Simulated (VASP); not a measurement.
# MnO (Fm-3m) in VASP: further runs

The runs below take MnO through single point, with HF.

Everything below comes from runs of VASP 6.6.1. Logs are shortened: lines on timing, memory, paths and dates and some standing lists are left out, and cuts for length are marked.

## (1) The cell of the first run

The structure is cubic, space group Fm-3m (No. 225). Conventional cell: a = 4.448 Å, b = 4.448 Å, c = 4.448 Å, α = 90.00°, β = 90.00°, γ = 90.00°. Within 2.9 Å of Mn (site symmetry m-3m) lie 6 O at 2.22 Å. O (site symmetry m-3m) has 6 Mn at 2.22 Å within 2.9 Å.

## (2) Single point, HF, collinear spin, ferromagnetic start

Contents of POSCAR:

```
MnO
1.0
    0.0000000000      2.2239077028      2.2239077028
    2.2239077028      0.0000000000      2.2239077028
    2.2239077028      2.2239077028      0.0000000000
Mn O
1 1
Direct
    0.0000000000      0.0000000000      0.0000000000
    0.5000000000      0.5000000000      0.5000000000
```

Contents of INCAR.step1:

```
SYSTEM = MnO
PREC = Accurate ; ENCUT = 520
EDIFF = 1E-5 ; ISMEAR = -1
SIGMA = 0.05 ; LREAL = .FALSE.
LASPH = .TRUE. ; NELM = 150
ALGO = Normal ; ISIF = 2
LWAVE = .TRUE. ; ISPIN = 2
MAGMOM = 4 0 ; LORBIT = 11
LMAXMIX = 4 ; NBANDS = 20
GGA = PE
```

Contents of INCAR.step2:

```
SYSTEM = MnO
PREC = Accurate ; ENCUT = 520
EDIFF = 1E-6 ; ISMEAR = -1
SIGMA = 0.05 ; LREAL = .FALSE.
LASPH = .TRUE. ; NELM = 150
ALGO = Normal ; ISIF = 2
LWAVE = .FALSE. ; LCHARG = .TRUE.
ISPIN = 2 ; MAGMOM = 4 0
LORBIT = 11 ; LMAXMIX = 4
GGA = PE ; LHFCALC = .TRUE.
AEXX = 1.0 ; ALDAC = 0.0
AGGAC = 0.0 ; PRECFOCK = Normal
LELF = .TRUE. ; LVHAR = .TRUE.
NBANDS = 20 ; ISTART = 1
```

Contents of KPOINTS:

```
Automatic mesh
0
G
  5 5 5
  0 0 0
```

Potentials or basis: VASP PAW PBE potentials, release 64 (Mn_pv, O).

The run is started by

```sh
cat potpaw_PBE.64/Mn_pv/POTCAR potpaw_PBE.64/O/POTCAR > POTCAR
cp INCAR.step1 INCAR
mpirun -np 1 vasp_std > vasp.out
cp INCAR.step2 INCAR
mpirun -np 1 vasp_std > vasp.out
```

OUTCAR:

```text
SYSTEM = MnO
   PREC = Accurate
   ENCUT = 520
   EDIFF = 1E-6
   ISMEAR = -1
   LREAL = .FALSE.
   LASPH = .TRUE.
   NELM = 150
   ISIF = 2
   ISPIN = 2
   LORBIT = 11
   GGA = PE
   LHFCALC = .TRUE.
   AEXX = 1.0
   PRECFOCK = Normal
   ISTART = 1

 ion  position               nearest neighbor table
   1  0.000  0.000  0.000-   2 2.22   2 2.22   2 2.22   2 2.22   2 2.22   2 2.22
   2  0.500  0.500  0.500-   1 2.22   1 2.22   1 2.22   1 2.22   1 2.22   1 2.22

  LATTYP: Found a face centered cubic cell.
 ALAT       =     4.4478154056

  Lattice vectors:

 A1 = (   0.0000000000,   2.2239077028,   2.2239077028)
 A2 = (   2.2239077028,   0.0000000000,   2.2239077028)
 A3 = (   2.2239077028,   2.2239077028,   0.0000000000)

Analysis of symmetry for initial positions (statically):
=====================================================================
 Subroutine PRICEL returns:
 Original cell was already a primitive cell.

 Routine SETGRP: Setting up the symmetry group for a
 face centered cubic supercell.

 Subroutine GETGRP returns: Found 48 space group operations
 (whereof 48 operations were pure point group operations)
 out of a pool of 48 trial point group operations.

The static configuration has the point symmetry O_h .

Analysis of symmetry for dynamics (positions and initial velocities):
=====================================================================
 Subroutine PRICEL returns:
 Original cell was already a primitive cell.

 Routine SETGRP: Setting up the symmetry group for a
 face centered cubic supercell.

 Subroutine GETGRP returns: Found 48 space group operations
 (whereof 48 operations were pure point group operations)
 out of a pool of 48 trial point group operations.

The dynamic configuration has the point symmetry O_h .

Analysis of structural, dynamic, and magnetic symmetry:
=====================================================================
 Subroutine PRICEL returns:
 Original cell was already a primitive cell.

 Routine SETGRP: Setting up the symmetry group for a
 face centered cubic supercell.

 Subroutine GETGRP returns: Found 48 space group operations
 (whereof 48 operations were pure point group operations)
 out of a pool of 48 trial point group operations.

The overall configuration has the point symmetry O_h .

 Subroutine INISYM returns: Found 48 space group operations
 (whereof 48 operations are pure point group operations),
 and found     1 'primitive' translations

----------------------------------------------------------------------------------------

                                     Primitive cell

  volume of cell :      21.9979

  direct lattice vectors                    reciprocal lattice vectors
     0.000000000  2.223907703  2.223907703    -0.224829474  0.224829474  0.224829474
     2.223907703  0.000000000  2.223907703     0.224829474 -0.224829474  0.224829474
     2.223907703  2.223907703  0.000000000     0.224829474  0.224829474 -0.224829474

  length of vectors
     3.145080435  3.145080435  3.145080435     0.389416073  0.389416073  0.389416073

  position of ions in fractional coordinates (direct lattice)
     0.000000000  0.000000000  0.000000000
     0.500000000  0.500000000  0.500000000

  ion indices of the primitive-cell ions
   primitive index   ion index
                 1           1
                 2           2

----------------------------------------------------------------------------------------

 KPOINTS: Automatic mesh

Automatic generation of k-mesh.
 Grid dimensions read from file:
 generate k-points for:    5    5    5

 Generating k-lattice:

  Cartesian coordinates                     Fractional coordinates (reciprocal lattice)
    -0.044965895  0.044965895  0.044965895     0.200000000  0.000000000  0.000000000
     0.044965895 -0.044965895  0.044965895     0.000000000  0.200000000  0.000000000
     0.044965895  0.044965895 -0.044965895     0.000000000  0.000000000  0.200000000

  Length of vectors
     0.077883215  0.077883215  0.077883215

  Shift w.r.t. Gamma in fractional coordinates (k-lattice)
     0.000000000  0.000000000  0.000000000

 Subroutine IBZKPT returns following result:
 ===========================================

 Found     10 irreducible k-points:

 Following reciprocal coordinates:
            Coordinates               Weight
  0.000000  0.000000  0.000000      1.000000
  0.200000  0.000000  0.000000      8.000000
  0.400000  0.000000  0.000000      8.000000
  0.200000  0.200000  0.000000      6.000000
  0.400000  0.200000  0.000000     24.000000
 -0.400000  0.200000  0.000000     24.000000
 -0.200000  0.200000  0.000000     12.000000
  0.400000  0.400000  0.000000      6.000000
 -0.400000  0.400000  0.000000     12.000000
 -0.400000  0.400000  0.200000     24.000000
   k-points           NKPTS =     10   k-points in BZ     NKDIM =    125   number of bands    NBANDS=     20
   number of dos      NEDOS =    301   number of ions     NIONS =      2
   total plane-waves  NPLWV =  13824
   dimension x,y,z NGX =    24 NGY =   24 NGZ =   24
   dimension x,y,z NGXF=    48 NGYF=   48 NGZF=   48
   ions per type =               1   1
   NGX,Y,Z   is equivalent  to a cutoff of  12.69, 12.69, 12.69 a.u.
   NGXF,Y,Z  is equivalent  to a cutoff of  25.37, 25.37, 25.37 a.u.
 SYSTEM =  MnO
   PREC   = accura    normal or accurate (medium, high low for compatibility)
   ISTART =      1    job   : 0-new  1-cont  2-samecut
   ICHARG =      0    charge: 1-file 2-atom 10-const
   ISPIN  =      2    spin polarized calculation?
   LNONCOLLINEAR =      F non collinear calculations
   LSORBIT =      F    spin-orbit coupling
   LASPH  =      T    aspherical Exc in radial PAW
   ENCUT  =  520.0 eV  38.22 Ry    6.18 a.u.   5.85  5.85  5.85*2*pi/ulx,y,z
   NELM   =    150;   NELMIN=  2; NELMDL=  0     # of ELM steps
   EDIFF  = 0.1E-05   stopping-criterion for ELM
   LREAL  =      F    real-space projection
   EDIFFG = 0.1E-04   stopping-criterion for IOM
   NSW    =      0    number of steps for IOM
   IBRION =     -1    ionic relax: 0-MD 1-quasi-New 2-CG
   NFREE  =      0    steps in history (QN), initial steepest desc. (CG)
   ISIF   =      2    stress and relaxation
   ISYM   =      3    0-nonsym 1-usesym 2-fastsym
   POTIM  = 0.5000    time-step for ionic-motion
   TEBEG  =    0.0;   TEEND  =   0.0 temperature during run
   PSTRESS=    0.0 pullay stress
   NELECT =      19.0000    total number of electrons
   NUPDOWN=      -1.0000    fix difference up-down
   EMIN   =  10.00;   EMAX   =-10.00  energy-range for DOS
   EFERMI =   0.00;   METHOD = LEGACY
   ISMEAR =    -1;   SIGMA  =   0.05  broadening in eV -4-tet -1-fermi 0-gaus
   EFERMI_NEDOS =   21; number of points for ismear=-14 and -15
   IALGO  =     38    algorithm
   IMIX   =      1    mixing-type and parameters
     AMIX     =   0.40;   BMIX     =  1.00
     AMIX_MAG =   1.60;   BMIX_MAG =  1.00
  volume/ion in A,a.u.               =      11.00        74.22
  Fermi-wavevector in a.u.,A,eV,Ry     =   1.559071  2.946217 33.071721  2.430703
  Thomas-Fermi vector in A             =   2.662483
   LORBIT       =     11    0 simple, 1 ext, 2 COOP (PROOUT), +10 PAW based schemes
   GGA     = PE    functional components
   LHFCALC =     T    Hartree Fock is set to
   PRECFOCK=normal    Normal, Fast or Accurate (Low or Medium for compatibility)
   ENCUT4O =  -1.0   cutoff for four orbital integrals eV
   NKREDX  =     1    reduce k-point grid by
   NKREDY  =     1    reduce k-point grid by
   NKREDZ  =     1    reduce k-point grid by
   AEXX    =    1.0000 exact exchange contribution
   HFSCREEN=    0.0000 screening length (either q_TF or 0.3 A-1)
   HFSCREENC=   0.0000 screening length for correlation (either q_TF or 0.3 A-1)
   ENCUTFOCK=  -1.0 apply spherical cutoff to Coloumb kernel
   IVDW    =     0    specifies the selected vdW correction
   LEPSILON=     F    determine dielectric tensor
   LRPA    =     F    only Hartree local field effects (RPA)
 spin polarized calculation
  energy-cutoff  :      520.00
  volume of cell :       22.00
 maximum number of plane-waves:       609
  NGX = 18; NGY = 18; NGZ = 18

 number of electron      18.9999991 magnetization       4.9998933

 Free energy of the ion-electron system (eV)
  ---------------------------------------------------
  ext. energy  EPLUGINS =         0.00000000
  ---------------------------------------------------
  free energy    TOTEN  =       -52.51157461 eV

  energy without entropy =      -52.51157461  energy(sigma->0) =      -52.51157461

 E-fermi :   2.4340     XC(G=0):   0.0000

 val. band max:        1.1115140550   @ k =   0.4000   0.0000   0.0000
 cond. band min:      12.3661931993   @ k =   0.0000   0.0000   0.0000
 fundamental gap:     11.2546791443
 Fermi energy:         2.4340341027

 spin component 1

 k-point     1 :       0.0000    0.0000    0.0000
  band No.  band energies     occupation
      1     -61.5710      1.00000
      2     -61.5710      1.00000
      3     -61.5710      1.00000
      4     -23.6571      1.00000
      5      -4.7610      1.00000
      6      -4.7610      1.00000
[... 12 lines left out ...]
     19      35.3242      0.00000
[... 190 lines left out ...]
      3     -61.5923      1.00000
      4     -22.5474      1.00000
      5      -6.4307      1.00000
      6      -6.2118      1.00000
[... 12 lines left out ...]
     19      41.3127      0.00000
     20      42.0668      0.00000
 Fermi energy:         2.4340341027

 spin component 2

 k-point     1 :       0.0000    0.0000    0.0000
  band No.  band energies     occupation
      1     -48.1913      1.00000
      2     -48.1913      1.00000
      3     -48.1913      1.00000
      4     -22.8659      1.00000
      5      -0.3338      1.00000
      6      -0.3338      1.00000
[... 12 lines left out ...]
     19      37.5013      0.00000
[... 191 lines left out ...]
      4     -21.6264      1.00000
      5      -3.9482      1.00000
      6      -2.7240      1.00000
[... 12 lines left out ...]
     19      42.1650      0.00000
     20      43.9924      0.00000

------------------------ aborting loop because EDIFF is reached ----------------------------------------

  FORCE on cell =-STRESS in cart. coord.  units (eV):
  Direction    XX          YY          ZZ          XY          YZ          ZX
  --------------------------------------------------------------------------------------
  -------------------------------------------------------------------------------------
  Total        1.2227128      1.2227128      1.2227128     -0.0000000      0.0000000      0.0000000
  in kB       89.0542735     89.0542735     89.0542735     -0.0000000      0.0000000      0.0000000
  external PRESSURE =      89.0542735 kB  Pullay stress =       0.0000000 kB

 VOLUME and BASIS-vectors are now :
 -----------------------------------------------------------------------------
  energy-cutoff  :      520.00
  volume of cell :       22.00
      direct lattice vectors                 reciprocal lattice vectors
     0.000000000  2.223907703  2.223907703    -0.224829474  0.224829474  0.224829474
     2.223907703  0.000000000  2.223907703     0.224829474 -0.224829474  0.224829474
     2.223907703  2.223907703  0.000000000     0.224829474  0.224829474 -0.224829474

 POSITION                                       TOTAL-FORCE (eV/Angst)
 -----------------------------------------------------------------------------------
      0.00000      0.00000      0.00000        -0.000000     -0.000000     -0.000000
      2.22391      2.22391      2.22391         0.000000      0.000000      0.000000
 -----------------------------------------------------------------------------------
    total drift:                               -0.000000      0.000000     -0.000000

  FREE ENERGIE OF THE ION-ELECTRON SYSTEM (eV)
  ---------------------------------------------------
  free  energy   TOTEN  =       -52.5115746142 eV

  energy  without entropy=      -52.5115746142  energy(sigma->0) =      -52.51157461

 total charge

# of ion       s       p       d       tot
------------------------------------------
    1        0.172   6.162   4.954  11.288
    2        1.562   3.609   0.000   5.171
--------------------------------------------------
tot          1.734   9.771   4.954  16.459

 magnetization (x)

# of ion       s       p       d       tot
------------------------------------------
    1        0.012   0.008   4.703   4.723
    2        0.019   0.115   0.000   0.133
--------------------------------------------------
tot          0.031   0.123   4.703   4.857
```

It took 19 min on 1 thread of Intel Xeon 6975P-C (Granite Rapids), shared host; peak memory 0.16 GiB.

Results:

* Free energy: -52.5116 eV
* Pressure: 8.9 GPa
* Band gap on the k mesh: 11.25 eV (least direct gap 12.70 eV)
* Net moment: 5.00 μB per cell
* Site moments: Mn +4.72; O +0.13 μB
* Valence electrons inside the program's atomic spheres: Mn 11.29; O 5.17

Caveat: the k points lie up to 0.49 Å⁻¹ apart; the PAW data sets were made with another functional, which shifts forces and pressure a little; an odd mesh through Γ misses points on the zone boundary, where band edges can lie; a cell with one magnetic atom can't hold antiferromagnetic order, which such compounds often take.

[end of part 1 of 2]
